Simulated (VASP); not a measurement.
Wanted: the native input for a VASP 6.6.1 run.

* Task: single point
* Functional: PBE
* Potentials or basis: VASP PAW PBE potentials, release 64 (Ag, Sb)
* Cutoff: 400 eV
* k mesh: 10 × 10 × 10
* Occupations: fermi-dirac, width 0.1 eV
* Spin: no spin polarisation
* Dipole correction: no
* k mesh for the DOS: 15 × 15 × 15
* Occupations for the DOS: tetrahedron
* Further INCAR settings: ALGO = Normal; EDIFF = 1e-06

AgSb:

```xyz
2
Lattice="0.0000 2.8707 2.8707 2.8707 0.0000 2.8707 2.8707 2.8707 0.0000" Properties=species:S:1:pos:R:3 pbc="T T T"
Ag    0.0000    0.0000    0.0000
Sb    2.8707    2.8707    2.8707
```

The input as run:

POSCAR

```
AgSb
1.0
    0.0000000000      2.8706560000      2.8706560000
    2.8706560000      0.0000000000      2.8706560000
    2.8706560000      2.8706560000      0.0000000000
Ag Sb
1 1
Direct
    0.0000000000      0.0000000000      0.0000000000
    0.5000000000      0.5000000000      0.5000000000
```

INCAR.step1

```
PREC = Accurate
ENCUT = 400
EDIFF = 1E-6
ISMEAR = -1
SIGMA = 0.1
LREAL = F
LASPH = T
NELM = 120
ALGO = Normal
ISIF = 2
LWAVE = F
LCHARG = T
LMAXMIX = 4
GGA = PE
NBANDS = 15
GGA_COMPAT = F
NEDOS = 2001
LORBIT = 11
```

KPOINTS.step1

```
Automatic mesh
0
Gamma
  10 10 10
```

INCAR.step2

```
PREC = Accurate
ENCUT = 400
EDIFF = 1E-6
ISMEAR = -5
SIGMA = 0.1
LREAL = F
LASPH = T
NELM = 120
ALGO = Normal
ISIF = 2
LWAVE = F
LCHARG = F
LMAXMIX = 4
GGA = PE
LORBIT = 10
NEDOS = 1001
ICHARG = 11
GGA_COMPAT = F
```

KPOINTS.step2

```
Automatic mesh
0
Gamma
  15 15 15
```

Potentials or basis: VASP PAW PBE potentials, release 64 (Ag, Sb).

Run with:

```console
$ cat potpaw_PBE.64/Ag/POTCAR potpaw_PBE.64/Sb/POTCAR > POTCAR
$ cp INCAR.step1 INCAR
$ cp KPOINTS.step1 KPOINTS
$ mpirun -np 1 vasp_std > vasp.out
$ cp INCAR.step2 INCAR
$ cp KPOINTS.step2 KPOINTS
$ mpirun -np 1 vasp_std > vasp.out
```

It gave:

| Item | Value |
| --- | --- |
| Valence electrons inside the program's atomic spheres | Ag 9.89; Sb 2.37 |

Wall time 68 s on 1 thread of Intel(R) Xeon(R) Processor (Emerald Rapids), with other jobs on the host, peak memory 0.19 GiB.
